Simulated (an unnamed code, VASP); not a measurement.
**One calculation of H2Se, two programs**

```
H Se
1.0
     3.55356    0.00000    0.00000
    -1.77678    3.07747    0.00000
     0.00000    0.00000    2.54080
H Se
2 1
Direct
  0.33333 0.66667 0.50000
  0.66667 0.33333 0.50000
  0.00000 0.00000 0.00000
```

Alike in both runs: task relaxation of cell and atoms; functional PBE; k mesh 18 × 18 × 18; occupations gaussian, width 0.1 eV; no spin polarisation.

|  | VASP | unnamed code |
| --- | --- | --- |
| version | VASP 6.6.1 | unnamed code |
| potentials or method | VASP PAW PBE potentials, release 64 (H, Se) | scalar-relativistic, plane waves, PAW |
| plane-wave cutoff (eV) | 600 | 420 |
| valence electrons in the cell | 8 | 18 |

The unnamed code gave:

```
gap on the k mesh at the Fermi level, each at its own relaxed structure (eV)  : none
relaxed volume (Å³/atom)                                                      : 8.80
relaxed length of the cell vector where the two differ most in proportion (Å) : 2.846
```

Question: Which values does VASP return?

Answer: gap on the k mesh at the Fermi level, each at its own relaxed structure (eV): none; relaxed volume (Å³/atom): 8.80; relaxed length of the cell vector where the two differ most in proportion (Å): 2.844.

A gap of «none» marks a metal or a gap that the smearing closes. VASP's potentials hold 8 valence electrons a cell and the unnamed code's 18, so a difference there can come from the potentials and not from the codes.

Time and hardware:

- unnamed code: 31 s of wall time on 1 thread of an AMD EPYC 9R45 (Zen 5), started by `dft run input.yaml --threads 1 --pin off --max-ram 2560MiB --backend cpu --events-out ev --progress --plain --runs-dir out`.

Each time is that of a single run on a host shared with other jobs, which can slow it. The unnamed code's time covers its whole relaxation, of 9 steps. The unnamed code was a development build.
